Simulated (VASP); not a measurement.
# GaN (Cmm2) in VASP: further runs, part 2 of 2

VASP 6.6.1. Earlier steps stand in the parts before.

## (3) Single point, r2SCAN (atom 1 (Ga) moved -0.360 Å along Cartesian [0 0 1])

File POSCAR:

```
GaN
1.0
    4.5070012150      0.0000000000      0.0000000000
    0.0000000000     -4.5070012150      0.0000000000
    0.0000000000      0.0000000000     -4.5070012150
Ga N
4 4
Direct
    0.0000000000      0.5000000000      0.5798757273
    0.5000000000      0.0000000000      0.5000000000
    0.5000000000      0.5000000000      0.0000000000
    0.0000000000      0.0000000000      0.0000000000
    0.7500000000      0.7500000000      0.7500000000
    0.2500000000      0.2500000000      0.7500000000
    0.2500000000      0.7500000000      0.2500000000
    0.7500000000      0.2500000000      0.2500000000
```

File INCAR.step1:

```
SYSTEM = GaN
ALGO = Normal
EDIFF = 1E-4
ENCUT = 520
GGA = PE
ISMEAR = 0
LASPH = .True.
LCHARG = .False.
LREAL = .False.
LWAVE = .True.
NBANDS = 46
NELM = 100
PREC = Accurate
SIGMA = 0.05
```

File INCAR.step2:

```
SYSTEM = GaN
ALGO = Normal
EDIFF = 1E-6
ENCUT = 520
ISIF = 2
ISMEAR = 0
ISTART = 1
LASPH = .True.
LCHARG = .False.
LMIXTAU = .True.
LREAL = .False.
LWAVE = .False.
METAGGA = R2SCAN
NBANDS = 46
NELM = 100
PREC = Accurate
SIGMA = 0.05
```

File KPOINTS:

```
k-points
0
Gamma
  6 6 6
  0 0 0
```

Potentials or basis: VASP PAW PBE potentials, release 64 (Ga_d, N).

Command:

```console
cat potpaw_PBE.64/Ga_d/POTCAR potpaw_PBE.64/N/POTCAR > POTCAR
cp INCAR.step1 INCAR
mpirun -np 1 vasp_std > vasp.out
cp INCAR.step2 INCAR
mpirun -np 1 vasp_std > vasp.out
```

Wall time 11 min (1 thread of AMD EPYC 7R13 (Zen 3), shared host); peak memory 0.29 GiB.

The run converged. Its results:

- Free energy: -86.4503 eV
- Pressure: 3.6 GPa
- Largest force: 5.981 eV/Å
- Band gap on the k mesh: 1.67 eV

Forces on the atoms (eV/Å):
```
Ga   0.000  0.000  5.981
Ga   0.000  0.000  1.175
Ga   0.000  0.000 -1.608
Ga   0.000  0.000 -1.608
N   -1.536 -1.536 -1.327
N    1.536  1.536 -1.327
N   -0.326  0.326 -0.643
N    0.326 -0.326 -0.643
```

Stress tensor (GPa, compression positive):
```
 5.86  5.97  0.00
 5.97  5.86  0.00
 0.00  0.00 -0.84
```

Levels at points of the mesh, in eV from the valence-band top:
```
           k point  band 33  band 34  band 35  band 36  band 37  band 38  band 39  band 40
(0.00, 0.00, 0.00)    -2.62    -0.35    -0.19     0.00     1.67     2.56     3.67     4.26
(0.50, 0.00, 0.00)    -1.77    -1.77    -1.58    -1.49     4.46     4.56     6.59     6.63
(0.00, 0.00, 0.50)    -2.66    -2.39    -1.29    -0.99     4.31     5.31     5.74     6.88
(0.50, 0.50, 0.00)    -2.19    -1.78    -0.90    -0.51     6.44     6.51     6.55     6.58
(0.00, 0.50, 0.50)    -1.53    -1.36    -1.18    -0.91     6.39     6.63     6.82     6.89
(0.50, 0.50, 0.50)    -1.13    -0.93    -0.84    -0.39     4.54     4.79     4.98     5.01
```

Caveat: the cell differs from its parent crystal (atom 1 (Ga) moved -0.360 Å along Cartesian [0 0 1]); the cell stands under pressure; the PAW data sets were made with another functional, which shifts forces and pressure a little.

## (4) Single point, r2SCAN (atom 1 (Ga) moved +0.240 Å along Cartesian [0 0 1])

Changes to POSCAR since step 3:

```diff
@@ -8,3 +8,3 @@
 Direct
-    0.0000000000      0.5000000000      0.5798757273
+    0.0000000000      0.5000000000      0.4467495151
     0.5000000000      0.0000000000      0.5000000000
```

File INCAR.step1:

```
SYSTEM = GaN
ALGO     = Normal         ! electronic algorithm
EDIFF    = 1E-4           ! SCF threshold, eV
ENCUT    = 520            ! plane-wave cutoff, eV
GGA      = PE             ! functional
ISMEAR   = 0              ! smearing method
LASPH    = .TRUE.         ! aspherical terms in the spheres
LCHARG   = .FALSE.        ! write CHGCAR
LREAL    = .FALSE.        ! projectors in reciprocal space
LWAVE    = .TRUE.         ! write WAVECAR
NBANDS   = 46             ! bands
NELM     = 60             ! most SCF steps
PREC     = Accurate       ! precision mode
SIGMA    = 0.05           ! smearing width, eV
```

File INCAR.step2:

```
SYSTEM = GaN
ALGO     = Normal         ! electronic algorithm
EDIFF    = 1E-7           ! SCF threshold, eV
ENCUT    = 520            ! plane-wave cutoff, eV
ISIF     = 2              ! what is computed and relaxed
ISMEAR   = 0              ! smearing method
ISTART   = 1            
LASPH    = .TRUE.         ! aspherical terms in the spheres
LCHARG   = .TRUE.         ! write CHGCAR
LELF     = .TRUE.         ! ELF
LMIXTAU  = .TRUE.       
LREAL    = .FALSE.        ! projectors in reciprocal space
LVHAR    = .TRUE.       
LWAVE    = .FALSE.        ! write WAVECAR
METAGGA  = R2SCAN         ! meta-GGA
NBANDS   = 46             ! bands
NELM     = 60             ! most SCF steps
PREC     = Accurate       ! precision mode
SIGMA    = 0.05           ! smearing width, eV
```

File KPOINTS:

```
k-points
0
G
  6 6 6
  0 0 0
```

Command:

```console
cat potpaw_PBE.64/Ga_d/POTCAR potpaw_PBE.64/N/POTCAR > POTCAR
cp INCAR.step1 INCAR
mpirun -np 1 vasp_std > vasp.out
cp INCAR.step2 INCAR
mpirun -np 1 vasp_std > vasp.out
```

It took 13 min on 1 thread of AMD EPYC 7R13 (Zen 3), shared host; peak memory 0.29 GiB.

The run converged. Its results:

```yaml
Free_energy: -87.0676 eV
Pressure: 1.5 GPa
Largest_force: 4.245 eV/Å
Band_gap_on_the_k_mesh: 1.87 eV
```

Forces on the atoms (eV/Å):
```
Ga   0.000  0.000 -4.245
Ga   0.000  0.000 -0.796
Ga   0.000  0.000  1.082
Ga   0.000  0.000  1.082
N    0.314  0.314  0.552
N   -0.314 -0.314  0.552
N    0.871 -0.871  0.887
N   -0.871  0.871  0.887
```

Stress tensor (GPa, compression positive):
```
 2.55 -3.78  0.00
-3.78  2.55  0.00
 0.00  0.00 -0.47
```

Levels at points of the mesh, in eV from the valence-band top:
```csv
k point,band 33,band 34,band 35,band 36,band 37,band 38,band 39,band 40
"(0.00, 0.00, 0.00)",-2.65,-0.23,-0.12,0.00,1.87,2.98,3.69,4.15
"(0.50, 0.00, 0.00)",-1.68,-1.68,-1.59,-1.54,4.73,4.78,6.63,6.65
"(0.00, 0.00, 0.50)",-2.26,-2.08,-1.34,-1.14,4.56,5.25,6.11,6.88
"(0.50, 0.50, 0.00)",-1.79,-1.52,-0.93,-0.67,6.71,6.76,6.79,6.79
"(0.00, 0.50, 0.50)",-1.38,-1.24,-1.14,-0.96,6.65,6.84,6.91,7.01
"(0.50, 0.50, 0.50)",-1.06,-0.96,-0.86,-0.56,4.79,4.94,5.05,5.11
```

Caveat: the cell differs from its parent crystal (atom 1 (Ga) moved +0.240 Å along Cartesian [0 0 1]); the PAW data sets were made with another functional, which shifts forces and pressure a little.

## (5) Summary

```tsv
cell	gap on the mesh (eV)	pressure (GPa)	largest force (eV/Å)
as given, atomic positions A	1.78	2.5	5.16
as given, atomic positions B	1.67	3.6	5.98
as given, atomic positions C	1.87	1.5	4.24
```

Alike in all rows: task single point; level r2SCAN; potentials or basis VASP PAW PBE potentials, release 64 (Ga_d, N); no spin polarisation; k mesh 6 × 6 × 6; cutoff (eV) 520; smearing gaussian 0.05 eV.

Caveats: the PAW data sets were made with another functional, which shifts forces and pressure a little; the cell stands under pressure (at least some runs).

Absolute energies hang on the potentials; compare differences alone.
